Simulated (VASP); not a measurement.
## TiRu4: single point with PBE

Crystal: TiRu4.

```xyz
10
Lattice="4.7716 0.0000 -0.0058 0.0000 4.3493 0.0000 -2.4410 0.0000 6.8475" Properties=species:S:1:pos:R:3 pbc="T T T"
Ti    0.7021    3.2620    1.3614
Ti    1.6285    1.0873    5.4804
Ru    1.5861    1.0873    2.7300
Ru    0.7445    3.2620    4.1117
Ru    1.6338    1.0873    0.0359
Ru   -1.6008    3.2620    5.4300
Ru   -0.7982    1.0873    4.0806
Ru    3.9314    1.0873    1.4117
Ru    3.1288    3.2620    2.7612
Ru    0.6968    3.2620    6.8059
```

```
Program             : VASP 6.6.1
Task                : single point
Functional          : PBE
Potentials or basis : VASP PAW PBE potentials, release 64 (Ti_sv, Ru_pv)
Cutoff              : 520 eV
k mesh              : 8 × 8 × 6
Occupations         : gaussian, width 0.1 eV
Spin                : no spin polarisation
```

The pressure is -0.1 GPa, the largest force is 0.003 eV/Å and the band gap on the k mesh is zero (bands 68 and 69 overlap by 0.54 eV).

Forces on the atoms (eV/Å):
```
Ti   0.003  0.000  0.001
Ti  -0.003  0.000 -0.001
Ru  -0.001  0.000  0.001
Ru   0.001  0.000 -0.001
Ru  -0.001  0.000 -0.001
Ru   0.000  0.000  0.002
Ru   0.002  0.000  0.002
Ru   0.000  0.000 -0.002
Ru  -0.002  0.000 -0.002
Ru   0.001  0.000  0.001
```

Levels at points of the mesh, in eV from the Fermi level:
| k point | band 66 | band 67 | band 68 | band 69 | band 70 | band 71 |
| --- | --- | --- | --- | --- | --- | --- |
| (0.00, 0.00, 0.00) | -0.58 | -0.55 | -0.35 | 0.03 | 0.45 | 0.76 |
| (0.50, 0.00, 0.00) | -0.29 | -0.02 | 0.07 | 0.09 | 0.27 | 0.40 |
| (0.00, 0.50, 0.00) | -0.73 | -0.39 | -0.39 | -0.09 | -0.09 | 0.58 |
| (0.50, 0.50, 0.00) | -0.28 | -0.03 | -0.03 | 0.10 | 0.10 | 0.96 |
| (0.00, 0.00, 0.50) | -0.57 | -0.38 | -0.27 | -0.24 | -0.16 | -0.15 |
| (0.50, 0.00, 0.50) | -0.40 | -0.29 | -0.19 | -0.04 | 0.34 | 0.43 |
| (0.00, 0.50, 0.50) | -0.38 | -0.15 | -0.15 | -0.06 | -0.06 | 0.83 |
| (0.50, 0.50, 0.50) | -0.30 | 0.08 | 0.08 | 0.30 | 0.30 | 0.99 |

Run time: 35 min on 4 MPI ranks on Oxide Virtual Turin-like Processor, on a shared host, peak memory 0.97 GiB a rank.
